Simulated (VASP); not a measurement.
A run of VASP 6.6.1 is set up as follows.

File INCAR:

```
PREC = Accurate
ENCUT = 500
EDIFF = 1E-6
ISMEAR = 0
SIGMA = 0.01
LREAL = F
LASPH = T
NELM = 120
ALGO = Normal
ISIF = 2
LWAVE = F
LCHARG = F
GGA = PE
NBANDS = 16
GGA_COMPAT = F
```

KPOINTS

```
regular mesh
0
Gamma
  10 10 10
```

File POSCAR:

```
GaAs
1.0
    0.0000000000      2.7604990877      2.9650287926
    2.7604990877      0.0000000000      2.9650287926
    2.7604990877      2.7604990877      0.0000000000
Ga As
1 1
Direct
    0.0000000000      0.0000000000      0.0000000000
    0.2500000000      0.2500000000      0.2500000000
```

Potentials or basis: VASP PAW PBE potentials, release 64 (Ga_d, As).

Launch:

```sh
$ cat potpaw_PBE.64/Ga_d/POTCAR potpaw_PBE.64/As/POTCAR > POTCAR
$ mpirun -np 1 vasp_std > vasp.out
```

**Question.** Estimate the band gap on the k mesh.

**Answer.** 0.32 eV.

**Question.** What does it give for the pressure?

**Answer.** 3.4 GPa.

Stress tensor (GPa, compression positive):
```
4.97 0.00 0.00
0.00 4.97 0.00
0.00 0.00 0.18
```

Caveat: the cell stands under pressure; semilocal functionals underestimate gaps, and a narrow one can read as zero. A k mesh can miss the band edges.

Time and hardware: the PBE single point behind this (2 atoms in its input) needed 70 s of wall time on one MPI rank of Intel Xeon 8259CL. The host was shared with other jobs, which can slow a run.
